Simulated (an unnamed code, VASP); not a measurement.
# ZnSe in VASP and in the unnamed code

```
CELL_PARAMETERS angstrom
0.00000 2.83380 2.83380
2.83380 0.00000 2.83380
2.83380 2.83380 0.00000
ATOMIC_POSITIONS crystal
Zn 0.00000 0.00000 0.00000
Se 0.75000 0.75000 0.75000
```

Alike in both runs: task single point; functional LDA; k mesh 6 × 6 × 6; occupations gaussian, width 0.1 eV; no spin polarisation.

|  | VASP | unnamed code |
| --- | --- | --- |
| version | VASP 6.6.1 | unnamed code |
| potentials or method | VASP PAW LDA potentials, release 64 (Zn, Se) | scalar-relativistic, plane waves, PAW |
| plane-wave cutoff (eV) | 500 | 420 |
| valence electrons in the cell | 18 | 28 |

|  | VASP | unnamed code | unnamed code less VASP |
| --- | --- | --- | --- |
| gap on the k mesh at the Fermi level (eV) | 1.07 | 1.03 | -0.037 |
| least direct gap on the mesh (eV) | 1.07 | 1.03 | -0.037 |
| pressure (GPa) | -3.1 | -3.4 | -0.30 |

LDA's correlation is that of Perdew and Zunger in VASP and of Perdew and Wang (1992) in the unnamed code. VASP's potentials hold 18 valence electrons a cell and the unnamed code's 28, so a difference there can come from the potentials and not from the codes.

Run times:

- unnamed code: 6 s of wall time on 1 thread of an Intel Xeon at 2.5 GHz (Skylake/Cascade Lake), started by `dft run input.yaml --threads 1 --pin off --max-ram 3072MiB --backend cpu --events-out ev --progress --plain --runs-dir out`.

Each time is that of a single run on a shared host, so it is rough. A run may also have computed things that aren't shown. The unnamed code was a development build. These times show the scale of the cost.
